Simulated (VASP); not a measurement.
# AlAsH2 in VASP: notebook

The runs below take AlAsH2 through single point, with PBE+D3(BJ).

Program: VASP 6.6.1. These are calculated values, not measurements. Logs are shortened: lines on timing, memory, paths and dates and some standing lists are left out, and cuts for length are marked.

## (1) The cell of the first run

The cell holds a slab with vacuum, 4 atoms: a = 4.068 Å, b = 4.068 Å, c = 32.000 Å, α = 90.00°, β = 90.00°, γ = 120.00°.

## (2) Single point, PBE+D3(BJ), non-collinear spin, zero start, spin-orbit coupling

The input, INCAR:

```
PREC = Accurate
ENCUT = 400
EDIFF = 1E-6
ISMEAR = 0
SIGMA = 0.02
LREAL = False
LASPH = True
NELM = 200
ALGO = Normal
ISIF = 2
LWAVE = False
LCHARG = False
MAGMOM = 0 0 0 0 0 0 0 0 0 0 0 0
LORBIT = 11
LSORBIT = True
GGA_COMPAT = False
LORBMOM = True
LDIPOL = True
IDIPOL = 3
DIPOL = 0.5 0.5 0.500
GGA = PE
IVDW = 12
NBANDS = 24
NELMDL = -8
```

The input, KPOINTS:

```
regular mesh
0
Gamma
  6 6 1
```

The input, POSCAR:

```
AlAsH2
1.0
    4.0676778275      0.0000000000      0.0000000000
   -2.0338389138      3.5227123330      0.0000000000
    0.0000000000      0.0000000000     32.0000000000
Al As H
1 1 2
Direct
    0.3333333333      0.6666666667      0.5120562403
    0.6666666667      0.3333333333      0.4871756838
    0.3333333333      0.6666666667      0.5616447086
    0.6666666667      0.3333333333      0.4397483673
```

Potentials or basis: VASP PAW PBE potentials, release 64 (Al, As, H).

Launch:

```
> cat potpaw_PBE.64/Al/POTCAR potpaw_PBE.64/As/POTCAR potpaw_PBE.64/H/POTCAR > POTCAR
> mpirun -np 1 vasp_ncl > vasp.out
```

OUTCAR:

```text
PREC = Accurate
   ENCUT = 400
   EDIFF = 1E-6
   ISMEAR = 0
   LREAL = False
   LASPH = True
   NELM = 200
   ISIF = 2
   LORBIT = 11
   LSORBIT = True
   GGA = PE
   IVDW = 12
   NELMDL = -8
 IVDW          = 12

 ion  position               nearest neighbor table
   1  0.333  0.667  0.512-   3 1.59   2 2.48   2 2.48   2 2.48
   2  0.667  0.333  0.487-   4 1.52   1 2.48   1 2.48   1 2.48
   3  0.333  0.667  0.562-   1 1.59
   4  0.667  0.333  0.440-   2 1.52

  LATTYP: Found a hexagonal cell.
 ALAT       =     4.0676778275
 C/A-ratio  =     7.8668963859

  Lattice vectors:

 A1 = (   4.0676778275,   0.0000000000,   0.0000000000)
 A2 = (  -2.0338389138,   3.5227123330,   0.0000000000)
 A3 = (   0.0000000000,   0.0000000000,  32.0000000000)

Analysis of symmetry for initial positions (statically):
=====================================================================
 Subroutine PRICEL returns:
 Original cell was already a primitive cell.

 Routine SETGRP: Setting up the symmetry group for a
 hexagonal supercell.

 Subroutine GETGRP returns: Found  6 space group operations
 (whereof  6 operations were pure point group operations)
 out of a pool of 24 trial point group operations.

The static configuration has the point symmetry C_3v.

Analysis of symmetry for dynamics (positions and initial velocities):
=====================================================================
 Subroutine PRICEL returns:
 Original cell was already a primitive cell.

 Routine SETGRP: Setting up the symmetry group for a
 hexagonal supercell.

 Subroutine GETGRP returns: Found  6 space group operations
 (whereof  6 operations were pure point group operations)
 out of a pool of 24 trial point group operations.

The dynamic configuration has the point symmetry C_3v.

Analysis of structural, dynamic, and magnetic symmetry:
=====================================================================
 Subroutine PRICEL returns:
 Original cell was already a primitive cell.

 Routine SETGRP: Setting up the symmetry group for a
 hexagonal supercell.

 Subroutine GETGRP returns: Found  6 space group operations
 (whereof  6 operations were pure point group operations)
 out of a pool of 24 trial point group operations.

The overall configuration has the point symmetry C_3v.

 Subroutine INISYM returns: Found  6 space group operations
 (whereof  6 operations are pure point group operations),
 and found     1 'primitive' translations

----------------------------------------------------------------------------------------

                                     Primitive cell

  volume of cell :     458.5363

  direct lattice vectors                    reciprocal lattice vectors
     4.067677827  0.000000000  0.000000000     0.245840512  0.141936086  0.000000000
    -2.033838914  3.522712333  0.000000000     0.000000000  0.283872172  0.000000000
     0.000000000  0.000000000 32.000000000     0.000000000  0.000000000  0.031250000

  length of vectors
     4.067677827  4.067677828 32.000000000     0.283872172  0.283872172  0.031250000

  position of ions in fractional coordinates (direct lattice)
     0.333333333  0.666666667  0.512056240
     0.666666667  0.333333333  0.487175684
     0.333333333  0.666666667  0.561644709
     0.666666667  0.333333333  0.439748367

  ion indices of the primitive-cell ions
   primitive index   ion index
                 1           1
                 2           2
                 3           3
                 4           4

----------------------------------------------------------------------------------------

 KPOINTS: regular mesh

Automatic generation of k-mesh.
 Grid dimensions read from file:
[... 96 lines left out ...]
  ext. energy  EPLUGINS =         0.00000000
  ---------------------------------------------------
  free energy    TOTEN  =       -15.39658646 eV

  energy without entropy =      -15.39658646  energy(sigma->0) =      -15.39658646

 E-fermi :  -4.5718     XC(G=0):  -1.5230

 val. band max:       -4.6639454294   @ k =   0.0000   0.0000   0.0000
 cond. band min:      -2.1262550588   @ k =   0.0000   0.0000   0.0000
 fundamental gap:      2.5376903706
 Fermi energy:        -4.5718463351

 k-point     1 :       0.0000    0.0000    0.0000
  band No.  band energies     occupation
      1     -15.7676      1.00000
      2     -15.7676      1.00000
      3      -9.6750      1.00000
      4      -9.6750      1.00000
      5      -6.5160      1.00000
      6      -6.5160      1.00000
[... 239 lines left out ...]
     21       3.0880      0.00000
     22       3.0947      0.00000
 [bands above 22 left out]

------------------------ aborting loop because EDIFF is reached ----------------------------------------

 vacuum level on the upper side and lower side of the slab       (xc-potential included)         0.831        -0.836

 Edisp (eV)   -0.35099

 E8    (eV) :    -0.1490

  FORCE on cell =-STRESS in cart. coord.  units (eV):
  Direction    XX          YY          ZZ          XY          YZ          ZX
  --------------------------------------------------------------------------------------
  -------------------------------------------------------------------------------------
  Total      -0.08293    -0.08293     0.05662     0.00000    -0.00000    -0.00000
  in kB      -0.28975    -0.28975     0.19783     0.00000    -0.00000    -0.00000
  external pressure =       -0.13 kB  Pullay stress =        0.00 kB

 VOLUME and BASIS-vectors are now :
 -----------------------------------------------------------------------------
  energy-cutoff  :      400.00
  volume of cell :      458.54
      direct lattice vectors                 reciprocal lattice vectors
     4.067677827  0.000000000  0.000000000     0.245840512  0.141936086  0.000000000
    -2.033838914  3.522712333  0.000000000     0.000000000  0.283872172  0.000000000
     0.000000000  0.000000000 32.000000000     0.000000000  0.000000000  0.031250000

 POSITION                                       TOTAL-FORCE (eV/Angst)
 -----------------------------------------------------------------------------------
     -0.00000      2.34847     16.38580         0.000000     -0.000000      0.002775
      2.03384      1.17424     15.58962         0.000000     -0.000000      0.084805
     -0.00000      2.34847     17.97263         0.000000     -0.000000      0.008472
      2.03384      1.17424     14.07195        -0.000000      0.000000     -0.096052
 -----------------------------------------------------------------------------------
    total drift:                                0.000000     -0.000000     -0.000465

  FREE ENERGIE OF THE ION-ELECTRON SYSTEM (eV)
  ---------------------------------------------------
  free  energy   TOTEN  =       -15.7475781186 eV

  energy  without entropy=      -15.7475781186  energy(sigma->0) =      -15.74757812

 vacuum level on the upper side and lower side of the slab         1.838         0.137

 orbital moment (x)

 # of ion     p       d       tot
 ----------------------------------------
  1         0.000   0.000   0.000
  2        -0.000   0.000  -0.000
  3        -0.000   0.000  -0.000
  4         0.000   0.000   0.000
 ----------------------------------------
            0.000   0.000   0.000

 orbital moment (y)

 # of ion     p       d       tot
 ----------------------------------------
  1        -0.000   0.000  -0.000
  2         0.000   0.000   0.000
  3         0.000   0.000   0.000
  4         0.000   0.000   0.000
 ----------------------------------------
           -0.000   0.000   0.000

 orbital moment (z)

 # of ion     p       d       tot
 ----------------------------------------
  1         0.000   0.000   0.000
  2         0.000  -0.000  -0.000
  3        -0.000   0.000  -0.000
  4         0.000   0.000   0.000
 ----------------------------------------
            0.000  -0.000   0.000

 Spin-Orbit-Coupling matrix elements

 Ion:    1  E_soc:     -0.0001551
 l=   1
     0.0000000    -0.0000236    -0.0000304
    -0.0000236     0.0000000    -0.0000236
    -0.0000304    -0.0000236     0.0000000
 l=   2
     0.0000000     0.0000000     0.0000000     0.0000000     0.0000000
     0.0000000     0.0000000     0.0000000     0.0000000     0.0000000
     0.0000000     0.0000000     0.0000000     0.0000000     0.0000000
     0.0000000     0.0000000     0.0000000     0.0000000     0.0000000
     0.0000000     0.0000000     0.0000000     0.0000000     0.0000000
 l=   3
     0.0000000     0.0000000     0.0000000     0.0000000     0.0000000     0.0000000     0.0000000
     0.0000000     0.0000000     0.0000000     0.0000000     0.0000000     0.0000000     0.0000000
     0.0000000     0.0000000     0.0000000     0.0000000     0.0000000     0.0000000     0.0000000
     0.0000000     0.0000000     0.0000000     0.0000000     0.0000000     0.0000000     0.0000000
[... 49 lines left out ...]
 l=   2
     0.0000000     0.0000000     0.0000000     0.0000000     0.0000000
     0.0000000     0.0000000     0.0000000     0.0000000     0.0000000
     0.0000000     0.0000000     0.0000000     0.0000000     0.0000000
     0.0000000     0.0000000     0.0000000     0.0000000     0.0000000
     0.0000000     0.0000000     0.0000000     0.0000000     0.0000000
 l=   3
     0.0000000     0.0000000     0.0000000     0.0000000     0.0000000     0.0000000     0.0000000
     0.0000000     0.0000000     0.0000000     0.0000000     0.0000000     0.0000000     0.0000000
     0.0000000     0.0000000     0.0000000     0.0000000     0.0000000     0.0000000     0.0000000
     0.0000000     0.0000000     0.0000000     0.0000000     0.0000000     0.0000000     0.0000000
     0.0000000     0.0000000     0.0000000     0.0000000     0.0000000     0.0000000     0.0000000
     0.0000000     0.0000000     0.0000000     0.0000000     0.0000000     0.0000000     0.0000000
     0.0000000     0.0000000     0.0000000     0.0000000     0.0000000     0.0000000     0.0000000

 total charge

# of ion       s       p       d       tot
------------------------------------------
    1        0.409   0.392   0.000   0.800
    2        1.186   1.682   0.038   2.905
    3        0.547   0.007   0.000   0.554
    4        0.535   0.017   0.000   0.552
--------------------------------------------------
tot          2.677   2.097   0.038   4.811

 magnetization (x)

# of ion       s       p       d       tot
------------------------------------------
    1       -0.000  -0.000   0.000  -0.000
    2        0.000  -0.000   0.000  -0.000
    3       -0.000   0.000   0.000  -0.000
    4        0.000   0.000   0.000   0.000
--------------------------------------------------
tot         -0.000  -0.000   0.000  -0.000

 magnetization (y)

# of ion       s       p       d       tot
------------------------------------------
    1        0.000   0.000   0.000   0.000
    2        0.000   0.000   0.000   0.000
    3        0.000   0.000   0.000   0.000
    4        0.000   0.000   0.000   0.000
--------------------------------------------------
tot          0.000   0.000   0.000   0.000

 magnetization (z)

# of ion       s       p       d       tot
------------------------------------------
    1        0.000   0.000   0.000   0.000
    2        0.000   0.000  -0.000   0.000
    3        0.000  -0.000   0.000   0.000
    4        0.000  -0.000   0.000  -0.000
--------------------------------------------------
tot          0.000   0.000  -0.000   0.000
```

Run time: 6.7 min. Hardware: 1 thread of Intel Xeon 8481C, shared host; peak memory 1.1 GiB.

Results:

| Item | Value |
| --- | --- |
| Free energy | -15.7476 eV |
| Largest force | 0.096 eV/Å |
| Net moment | 0.00 μB per cell |
| Valence electrons inside the program's atomic spheres | Al 0.80; As 2.90; H 0.55 |
| Dispersion energy per atom | -0.088 eV |

Forces in eV/Å, atoms in the order of the input:
```
Al   0.000  0.000  0.003
As   0.000  0.000  0.085
H    0.000  0.000  0.008
H    0.000  0.000 -0.096
```

Moments on the atoms (μB; x, y, z):
```
Al  0.00 0.00 0.00
As  0.00 0.00 0.00
H   0.00 0.00 0.00
H   0.00 0.00 0.00
```

## (3) Single point, PBE+D3(BJ)

This run uses another cell than the first one.

The input, INCAR:

```
SYSTEM = AlAsH2
  PREC = Accurate
  ENCUT = 400
  EDIFF = 1E-6
  ISMEAR = 0
  SIGMA = 0.1
  LREAL = .False.
  LASPH = .True.
  NELM = 120
  ALGO = Normal
  ISIF = 2
  LWAVE = .False.
  LCHARG = .False.
  LDIPOL = .True.
  IDIPOL = 3
  DIPOL = 0.5 0.5 0.500
  GGA = PE
  IVDW = 12
  NBANDS = 13
  GGA_COMPAT = .False.
  NELMDL = -8
```

The input, KPOINTS:

```
regular mesh
0
Gamma
  6 6 1
  0 0 0
```

The input, POSCAR:

```
AlAsH2
1.0
    3.9192000000      0.0000000000      0.0000000000
   -1.9596000000      3.3941267625      0.0000000000
    0.0000000000      0.0000000000     32.0000000000
Al As H
1 1 2
Direct
    0.3333333333      0.6666666667      0.5125000000
    0.6666666667      0.3333333333      0.4875000000
    0.3333333333      0.6666666667      0.5600000000
    0.6666666667      0.3333333333      0.4406250000
```

Potentials or basis: VASP PAW PBE potentials, release 64 (Al, As, H).

Launch:

```
> cat potpaw_PBE.64/Al/POTCAR potpaw_PBE.64/As/POTCAR potpaw_PBE.64/H/POTCAR > POTCAR
> mpirun -np 1 vasp_std > vasp.out
```

It took 74 s on 1 thread of Intel Xeon 8481C, shared host; peak memory 0.42 GiB.

Results (log left out):

```
Free energy                : -15.6150 eV
Largest force              : 1.016 eV/Å
Band gap on the k mesh     : 3.03 eV
Dispersion energy per atom : -0.096 eV
```

Forces in eV/Å, atoms in the order of the input:
```
Al   0.000  0.000 -0.501
As   0.000  0.000 -0.125
H    0.000  0.000  1.016
H    0.000  0.000 -0.390
```

Levels at points of the mesh, in eV from the valence-band top:
```
           k point  band 2  band 3  band 4  band 5  band 6  band 7  band 8  band 9
(0.00, 0.00, 0.00)   -5.33   -2.01    0.00    0.00    3.03    3.70    4.79    5.29
(0.50, 0.00, 0.00)   -5.18   -3.93   -1.76   -1.19    3.06    4.06    5.04    7.02
```
